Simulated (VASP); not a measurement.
# In12Se11 (a cell with a defect) in VASP: further runs

In12Se11 (a cell with a defect) is run at these levels: LDA; tasks: single point.

Program: VASP 6.6.1. These are calculated values, not measurements. Logs are shortened: lines on timing, memory, paths and dates and some standing lists are left out, and cuts for length are marked.

## (1) The cell of the first run

The cell holds a defect, 23 atoms: a = 7.947 Å, b = 11.921 Å, c = 8.447 Å, α = 76.40°, β = 76.40°, γ = 60.00°.

## (2) Single point, LDA, collinear spin

INCAR

```
ALGO     = Normal         # electronic algorithm
EDIFF    = 1E-6           # SCF threshold, eV
ENCUT    = 400            # plane-wave cutoff, eV
GGA      = CA             # functional
GGA_COMPAT= F            
ISIF     = 2              # what is computed and relaxed
ISMEAR   = -1             # smearing method
ISPIN    = 2              # spin polarisation
LASPH    = T              # aspherical terms in the spheres
LCHARG   = F              # write CHGCAR
LORBIT   = 11             # projections on sites
LREAL    = F              # projectors in reciprocal space
LWAVE    = F              # write WAVECAR
MAGMOM   = 0.08 0.03 0.03 0.01 0 0 0.07 0.04 0 0 0.01 0 0.02 0 0.03 0.1 0.01 0.02 0.03 0.01 0.01 0.01 0.02 # initial moments
NBANDS   = 132            # bands
NELECT   = 223.0        
NELM     = 200            # most SCF steps
NUPDOWN  = 1.0            # fixed moment
PREC     = Accurate       # precision mode
SIGMA    = 0.01           # smearing width, eV
```

KPOINTS

```
Automatic mesh
0
Gamma
  1 1 1
  0.25 0.25 0.25
```

POSCAR

```
In12Se11
1.0
   -3.9736966564      6.8826445028      0.0000000000
  -11.9210899693      0.0000000000      0.0000000000
   -1.9868483282      1.1471074171      8.1298164551
In Se
12 11
Direct
    0.4330084476      0.3347360187      0.3492844603
    0.5201294688      0.3243145536      0.0059915960
    0.4758327843      0.5812532762      0.3423677118
    0.5240156126      0.6469153092     -0.0014565772
    0.4107248429      0.9844839847      0.3386551522
    0.5126764809      0.9902337670     -0.0024095451
    0.8803958416      0.3349400037      0.3422703398
    1.0238028660      0.3165806002      0.0020988573
    0.9205444372      0.6420941269      0.3477315073
    1.0136627133      0.6583543513      0.0072852706
    0.9392920227      0.9686185498      0.3340049384
    1.0218147794      0.9906779783     -0.0073014919
    0.2173766686      0.1157748462      0.8251418090
    0.0479256912      0.0823664058      0.4936964804
    0.2096829462      0.4543828528      0.8451263039
    0.0678910121      0.4001671586      0.5016482597
    0.2130176963      0.7814724326      0.8393626392
    0.0946413626      0.7232432058      0.4875411913
    0.7090043149      0.1172215888      0.8388377880
    0.5736327616      0.0755023755      0.4832582812
    0.7201364886      0.4445946594      0.8269061268
    0.7124891373      0.7818074467      0.8408631128
    0.5527691268      0.7312227448      0.4862439913
```

Potentials or basis: VASP PAW LDA potentials, release 64 (In_d, Se).

Run with:

```sh
> cat potpaw_LDA.64/In_d/POTCAR potpaw_LDA.64/Se/POTCAR > POTCAR
> mpirun -np 1 vasp_std > vasp.out
```

OUTCAR:

```text
EDIFF = 1E-6
   ENCUT = 400
   GGA = CA
   ISIF = 2
   ISMEAR = -1
   ISPIN = 2
   LASPH = T
   LORBIT = 11
   LREAL = F
   NELECT = 223.0
   NELM = 200
   NUPDOWN = 1.0
   PREC = Accurate

 ion  position               nearest neighbor table
   1  0.433  0.335  0.349-  16 2.67  20 2.75   2 2.84   3 3.11   7 3.54   9 3.88
   2  0.520  0.324  0.006-  21 2.65  15 2.66  19 2.70   1 2.84   4 3.85   8 3.95  12 3.98   8 4.00
                            10 4.00
   3  0.476  0.581  0.342-  23 2.74  18 2.77   4 2.81   7 3.09   1 3.11   9 3.96
   4  0.524  0.647  0.999-  22 2.66  17 2.66  21 2.68   3 2.81   2 3.85   8 3.96  10 3.97  10 3.98

   5  0.411  0.984  0.339-  14 2.64  20 2.67  23 2.73   6 2.80  11 3.85
   6  0.513  0.990  0.998-  13 2.63  19 2.64  22 2.66   5 2.80   8 3.89  12 3.91  10 3.97
   7  0.880  0.335  0.342-  16 2.69  14 2.73   8 2.85   3 3.09   1 3.54   9 3.84
   8  0.024  0.317  0.002-  15 2.67  13 2.69  21 2.70   7 2.85   6 3.89  12 3.91   2 3.95   4 3.96
                             2 4.00
   9  0.921  0.642  0.348-  18 2.62  23 2.63  16 2.64  10 2.78   7 3.84   1 3.88  11 3.94   3 3.96

  10  0.014  0.658  0.007-  22 2.64  17 2.64  15 2.64   9 2.78  12 3.97   6 3.97   4 3.97   4 3.98
                             2 4.00
  11  0.939  0.969  0.334-  14 2.64  20 2.64  18 2.67  12 2.78   5 3.85   9 3.94
  12  0.022  0.991  0.993-  13 2.63  19 2.64  17 2.65  11 2.78   6 3.91   8 3.91  10 3.97   2 3.98

  13  0.217  0.116  0.825-  12 2.63   6 2.63   8 2.69
  14  0.048  0.082  0.494-   5 2.64  11 2.64   7 2.73
  15  0.210  0.454  0.845-  10 2.64   2 2.66   8 2.67
  16  0.068  0.400  0.502-   9 2.64   1 2.67   7 2.69
  17  0.213  0.781  0.839-  10 2.64  12 2.65   4 2.66
  18  0.095  0.723  0.488-   9 2.62  11 2.67   3 2.77
  19  0.709  0.117  0.839-   6 2.64  12 2.64   2 2.70
  20  0.574  0.076  0.483-  11 2.64   5 2.67   1 2.75
  21  0.720  0.445  0.827-   2 2.65   4 2.68   8 2.70
  22  0.712  0.782  0.841-  10 2.64   6 2.66   4 2.66
  23  0.553  0.731  0.486-   9 2.63   5 2.73   3 2.74

  LATTYP: Found a triclinic cell.
 ALAT       =     7.9473933128
 B/A-ratio  =     3.5733837626
 C/A-ratio  =     1.2766236245
 COS(alpha) =     0.0253107477
 COS(beta)  =     0.5874871698
 COS(gamma) =     0.7695786914

  Lattice vectors:

 A1 = (  -3.9736966564,   6.8826445028,   0.0000000000)
 A2 = (  -3.9736966563,  22.9421483426,  16.2596329102)
 A3 = (  -1.9868483282,   5.7355370857,  -8.1298164551)

Analysis of symmetry for initial positions (statically):
=====================================================================
 Subroutine PRICEL returns:
 Original cell was already a primitive cell.

 Routine SETGRP: Setting up the symmetry group for a
 triclinic supercell.

 Subroutine GETGRP returns: Found  1 space group operations
 (whereof  1 operations were pure point group operations)
 out of a pool of  2 trial point group operations.

The static configuration has the point symmetry C_1 .

Analysis of symmetry for dynamics (positions and initial velocities):
=====================================================================
 Subroutine PRICEL returns:
 Original cell was already a primitive cell.

 Routine SETGRP: Setting up the symmetry group for a
 triclinic supercell.

 Subroutine GETGRP returns: Found  1 space group operations
 (whereof  1 operations were pure point group operations)
 out of a pool of  2 trial point group operations.

The dynamic configuration has the point symmetry C_1 .

Analysis of structural, dynamic, and magnetic symmetry:
=====================================================================
 Subroutine PRICEL returns:
 Original cell was already a primitive cell.

 Routine SETGRP: Setting up the symmetry group for a
 triclinic supercell.

 Subroutine GETGRP returns: Found  1 space group operations
 (whereof  1 operations were pure point group operations)
 out of a pool of  2 trial point group operations.

The overall configuration has the point symmetry C_1 .

 Subroutine INISYM returns: Found  1 space group operations
 (whereof  1 operations are pure point group operations),
 and found     1 'primitive' translations

[... 96 lines left out ...]
   total plane-waves  NPLWV = 241920
   dimension x,y,z NGX =    54 NGY =   80 NGZ =   56
   dimension x,y,z NGXF=   108 NGYF=  160 NGZF=  112
   ions per type =              12  11
   NGX,Y,Z   is equivalent  to a cutoff of  11.30, 11.16, 11.02 a.u.
   NGXF,Y,Z  is equivalent  to a cutoff of  22.59, 22.31, 22.04 a.u.
 SYSTEM =  unknown system
   PREC   = accura    normal or accurate (medium, high low for compatibility)
   ISTART =      0    job   : 0-new  1-cont  2-samecut
   ICHARG =      2    charge: 1-file 2-atom 10-const
   ISPIN  =      2    spin polarized calculation?
   LNONCOLLINEAR =      F non collinear calculations
   LSORBIT =      F    spin-orbit coupling
   LASPH  =      T    aspherical Exc in radial PAW
   ENCUT  =  400.0 eV  29.40 Ry    5.42 a.u.  12.96 19.44 13.78*2*pi/ulx,y,z
   NELM   =    200;   NELMIN=  2; NELMDL= -5     # of ELM steps
   EDIFF  = 0.1E-05   stopping-criterion for ELM
   LREAL  =      F    real-space projection
   EDIFFG = 0.1E-04   stopping-criterion for IOM
   NSW    =      0    number of steps for IOM
   IBRION =     -1    ionic relax: 0-MD 1-quasi-New 2-CG
   NFREE  =      0    steps in history (QN), initial steepest desc. (CG)
   ISIF   =      2    stress and relaxation
   ISYM   =      2    0-nonsym 1-usesym 2-fastsym
   POTIM  = 0.5000    time-step for ionic-motion
   TEBEG  =    0.0;   TEEND  =   0.0 temperature during run
   PSTRESS=    0.0 pullay stress
   NELECT =     223.0000    total number of electrons
   NUPDOWN=       1.0000    fix difference up-down
   EMIN   =  10.00;   EMAX   =-10.00  energy-range for DOS
   EFERMI =   0.00;   METHOD = LEGACY
   ISMEAR =    -1;   SIGMA  =   0.01  broadening in eV -4-tet -1-fermi 0-gaus
   EFERMI_NEDOS =   21; number of points for ismear=-14 and -15
   IALGO  =     38    algorithm
   IMIX   =      4    mixing-type and parameters
     AMIX     =   0.40;   BMIX     =  1.00
     AMIX_MAG =   1.60;   BMIX_MAG =  1.00
  volume/ion in A,a.u.               =      29.00       195.71
  Fermi-wavevector in a.u.,A,eV,Ry     =   1.136211  2.147128 17.564796  1.290976
  Thomas-Fermi vector in A             =   2.272916
   LORBIT       =     11    0 simple, 1 ext, 2 COOP (PROOUT), +10 PAW based schemes
   GGA     = CA    functional components
   LHFCALC =     F    Hartree Fock is set to
   AEXX    =    0.0000 exact exchange contribution
   IVDW    =     0    specifies the selected vdW correction
   LEPSILON=     F    determine dielectric tensor
   LRPA    =     F    only Hartree local field effects (RPA)
 spin polarized calculation
  energy-cutoff  :      400.00
  volume of cell :      667.04
 maximum number of plane-waves:     12120
 NGX is ok and might be reduce to    54

 number of electron     223.0000001 magnetization       0.9999821

 Free energy of the ion-electron system (eV)
  ---------------------------------------------------
  ext. energy  EPLUGINS =         0.00000000
  ---------------------------------------------------
  free energy    TOTEN  =       -89.99173129 eV

  energy without entropy =      -89.99173129  energy(sigma->0) =      -89.99173129

 E-fermi :   3.8926     XC(G=0):  -9.3839

 val. band max:        4.5832721481   @ k =   0.2500   0.2500   0.2500
 cond. band min:       4.7114289630   @ k =   0.2500   0.2500   0.2500
 fundamental gap:      0.1281568148
 Fermi energy:         4.8688523319

 spin component 1

 k-point     1 :       0.2500    0.2500    0.2500
  band No.  band energies     occupation
      1     -10.8136      1.00000
      2     -10.7776      1.00000
      3     -10.7552      1.00000
      4     -10.7302      1.00000
      5     -10.7174      1.00000
      6     -10.6820      1.00000
[... 115 lines left out ...]
    122       6.6681      0.00000
    123       6.9307      0.00000
 Fermi energy:         3.8926053997

 spin component 2

 k-point     1 :       0.2500    0.2500    0.2500
  band No.  band energies     occupation
      1     -10.8100      1.00000
      2     -10.7740      1.00000
      3     -10.7520      1.00000
      4     -10.7270      1.00000
      5     -10.7137      1.00000
      6     -10.6792      1.00000
[... 115 lines left out ...]
    122       6.6899      0.00000
    123       6.9766      0.00000
 [bands above 123 left out]

------------------------ aborting loop because EDIFF is reached ----------------------------------------

  FORCE on cell =-STRESS in cart. coord.  units (eV):
  Direction    XX          YY          ZZ          XY          YZ          ZX
  --------------------------------------------------------------------------------------
  -------------------------------------------------------------------------------------
  Total       -1.4620572      0.3361828      0.9018009     -2.8442513      3.1613195      2.5384849
  in kB       -3.5117445      0.8074841      2.1660535     -6.8316641      7.5932365      6.0972376
  external PRESSURE =      -0.1794023 kB  Pullay stress =       0.0000000 kB

 VOLUME and BASIS-vectors are now :
 -----------------------------------------------------------------------------
  energy-cutoff  :      400.00
  volume of cell :      667.04
      direct lattice vectors                 reciprocal lattice vectors
    -3.973696656  6.882644503  0.000000000     0.000000000  0.145292990 -0.020500668
   -11.921089969  0.000000000  0.000000000    -0.083884947 -0.048430997 -0.013667112
    -1.986848328  1.147107417  8.129816455     0.000000000  0.000000000  0.123004007

 POSITION                                       TOTAL-FORCE (eV/Angst)
 -----------------------------------------------------------------------------------
     -6.40504      3.38091      2.83962         0.026060     -0.011606     -0.028517
     -5.94492      3.58674      0.04871        -0.021257     -0.012786     -0.059672
     -9.50022      3.66772      2.78339        -0.017553      0.006742     -0.045475
    -11.77817      4.75205      8.11797         0.000576     -0.018130     -0.035856
    -14.04107      3.21535      2.75320         0.014113      0.001973      0.021579
    -15.82395      4.67291      8.11023        -0.014336     -0.016717     -0.056814
[... 15 lines left out ...]
    -13.82188      5.86837      6.83606         0.004994      0.015476      0.117160
    -11.87960      4.36229      3.95307         0.005392      0.033611     -0.067294
 -----------------------------------------------------------------------------------
    total drift:                                0.001614      0.000507     -0.000237

  FREE ENERGIE OF THE ION-ELECTRON SYSTEM (eV)
  ---------------------------------------------------
  free  energy   TOTEN  =       -89.9917312925 eV

  energy  without entropy=      -89.9917312925  energy(sigma->0) =      -89.99173129

 total charge

# of ion       s       p       d       tot
------------------------------------------
    1        0.948   0.586   9.860  11.393
    2        0.913   0.647   9.877  11.437
    3        0.896   0.622   9.863  11.381
    4        0.904   0.657   9.878  11.440
    5        0.894   0.646   9.876  11.417
    6        0.890   0.678   9.882  11.450
[... 15 lines left out ...]
   22        1.483   2.325   0.024   3.832
   23        1.484   2.298   0.023   3.805
--------------------------------------------------
tot         27.188  33.261 118.772 179.221

 magnetization (x)

# of ion       s       p       d       tot
------------------------------------------
    1        0.042   0.056   0.005   0.103
    2        0.025   0.020   0.001   0.045
    3        0.006   0.033   0.008   0.046
    4        0.004   0.003   0.001   0.008
    5        0.002   0.003   0.001   0.006
    6       -0.000  -0.001   0.000  -0.000
[... 15 lines left out ...]
   22        0.000   0.006   0.000   0.006
   23        0.002   0.018   0.000   0.020
--------------------------------------------------
tot          0.184   0.363   0.026   0.572
```

It took 5.2 min on 1 thread of Oxide Virtual Turin-like, shared host; peak memory 0.44 GiB.

Results:

* Free energy: -89.9917 eV
* Largest force: 0.127 eV/Å
* Net moment: 1.00 μB per cell
* Site moments: In +0.10, +0.04, +0.05, +0.01, -0.00, +0.08, +0.00 (each value once); Se +0.02, +0.00, +0.03, +0.08, +0.01 (each value once) μB
* Valence electrons inside the program's atomic spheres: In 11.39, 11.44, 11.38, 11.42, 11.45, 11.40, 11.43, 11.46 (each value once); Se 3.83, 3.81, 3.84, 3.82 (each value once)

Forces on the atoms (eV/Å):
```
In   0.026 -0.012 -0.029
In  -0.021 -0.013 -0.060
In  -0.018  0.007 -0.045
In   0.001 -0.018 -0.036
In   0.014  0.002  0.022
In  -0.014 -0.017 -0.057
In  -0.004  0.037 -0.006
In  -0.016 -0.025 -0.056
In   0.014  0.035  0.029
In  -0.004 -0.015 -0.051
In  -0.010  0.004  0.031
In  -0.001 -0.013 -0.038
Se   0.008  0.008  0.113
Se   0.011  0.017 -0.098
Se  -0.008 -0.023  0.124
Se  -0.027 -0.030 -0.077
Se  -0.004  0.011  0.107
Se   0.027 -0.049 -0.089
Se   0.015  0.022  0.115
Se   0.013  0.001 -0.072
Se  -0.012  0.021  0.123
Se   0.005  0.015  0.117
Se   0.005  0.034 -0.067
```

Caveat: the k points lie up to 0.83 Å⁻¹ apart, too coarse for converged energies, forces and pressures; the cell carries a net charge on a neutralising background, which shifts energy and pressure; the cell is charged against a uniform background, so pressure and absolute levels hang on convention; spin-orbit coupling is left out, which moves the levels of the heavy elements; the total moment is fixed, so each spin has its own Fermi level and the state may be an excited one.

## (3) Single point, LDA, collinear spin

INCAR

```
PREC = Accurate
ENCUT = 400
EDIFF = 1E-6
ISMEAR = -1
SIGMA = 0.01
LREAL = False
LASPH = True
NELM = 200
ALGO = Normal
ISIF = 2
LWAVE = False
LCHARG = True
ISPIN = 2
MAGMOM = 0.03 0.01 0.03 0.01 0.01 0 0.06 0.04 0 0 0 0 0.05 0.02 0.07 0 0.02 0.01 0.01 0.01 0.03 0.02 0.01
LORBIT = 11
NUPDOWN = 1.0
GGA = CA
LELF = True
LVHAR = True
NELECT = 221.0
NBANDS = 132
GGA_COMPAT = False
```

KPOINTS is that of step 2.

POSCAR

```
In12Se11
1.0
   -3.9736966564      6.8826445028      0.0000000000
  -11.9210899693      0.0000000000      0.0000000000
   -1.9868483282      1.1471074171      8.1298164551
In Se
12 11
Direct
    0.4296648713      0.3081385825      0.3298191349
    0.5219525564      0.3259171206     -0.0134358970
    0.4405470489      0.6358614634      0.3247780723
    0.5242797626      0.6546044830     -0.0211008495
    0.4132739962      0.9818071384      0.3416682876
    0.5139018491      0.9904036870      0.0010061531
    0.9002939971      0.3192587122      0.3376921537
    1.0167596689      0.3185274271     -0.0085030817
    0.9238399877      0.6440408673      0.3483480624
    1.0118995188      0.6621222630      0.0090072698
    0.9367524107      0.9667982925      0.3424934867
    1.0192879623      0.9886607496      0.0007610634
    0.2147399292      0.1143598748      0.8329151255
    0.0511886576      0.0771231008      0.5013175012
    0.2001367512      0.4560934792      0.8491830826
    0.0702908312      0.3989907971      0.4968391606
    0.2086883809      0.7846764056      0.8355206005
    0.0870636488      0.7225749441      0.5053443486
    0.7124852079      0.1148922006      0.8392444838
    0.5715814234      0.0689780282      0.4957102987
    0.7178887091      0.4487298735      0.8217612394
    0.7170861867      0.7844863447      0.8367284870
    0.5579320656      0.7341430484      0.4977392335
```

Potentials or basis: VASP PAW LDA potentials, release 64 (In_d, Se).

Run with:

```sh
> cat potpaw_LDA.64/In_d/POTCAR potpaw_LDA.64/Se/POTCAR > POTCAR
> mpirun -np 1 vasp_std > vasp.out
```

Run time: 5.7 min. Hardware: 1 thread of Oxide Virtual Turin-like, shared host; peak memory 0.44 GiB.

The run converged. Its results:

```yaml
Free_energy: -98.5553 eV
Largest_force: 0.143 eV/Å
Net_moment: 1.00 μB per cell
Site_moments: In +0.04, +0.01, +0.05, +0.02, +0.00, +0.09, +0.06 (each value once); Se +0.04, +0.01, +0.06, -0.00, +0.02, +0.03 (each value once) μB
Valence_electrons_inside_the_program's_atomic_spheres: In 11.35, 11.43, 11.42, 11.40, 11.33, 11.41 (each value once); Se 3.81, 3.79, 3.78, 3.80 (each value once)
```

Forces in eV/Å, atoms in the order of the input:
```
In   0.067 -0.029  0.002
In  -0.019 -0.010 -0.036
In  -0.051 -0.022  0.010
In  -0.017 -0.027 -0.031
In   0.008  0.023  0.035
In  -0.009 -0.013 -0.054
In   0.002  0.080  0.030
In  -0.008  0.000 -0.083
In   0.027  0.011  0.030
In  -0.005  0.000 -0.050
In  -0.005 -0.008  0.030
In  -0.009 -0.010 -0.040
Se   0.010 -0.007  0.113
Se  -0.010  0.008 -0.115
Se   0.006 -0.014  0.115
Se  -0.009 -0.005 -0.102
Se   0.006  0.012  0.110
Se  -0.001 -0.014 -0.115
Se   0.025  0.011  0.120
Se  -0.005 -0.004 -0.106
Se  -0.001  0.005  0.142
Se   0.001  0.010  0.107
Se  -0.004  0.002 -0.113
```

Caveat: the k points lie up to 0.83 Å⁻¹ apart, too coarse for converged energies, forces and pressures; the cell carries a net charge on a neutralising background, which shifts energy and pressure; the cell is charged against a uniform background, so pressure and absolute levels hang on convention; spin-orbit coupling is left out, which moves the levels of the heavy elements; the total moment is fixed, so each spin has its own Fermi level and the state may be an excited one.
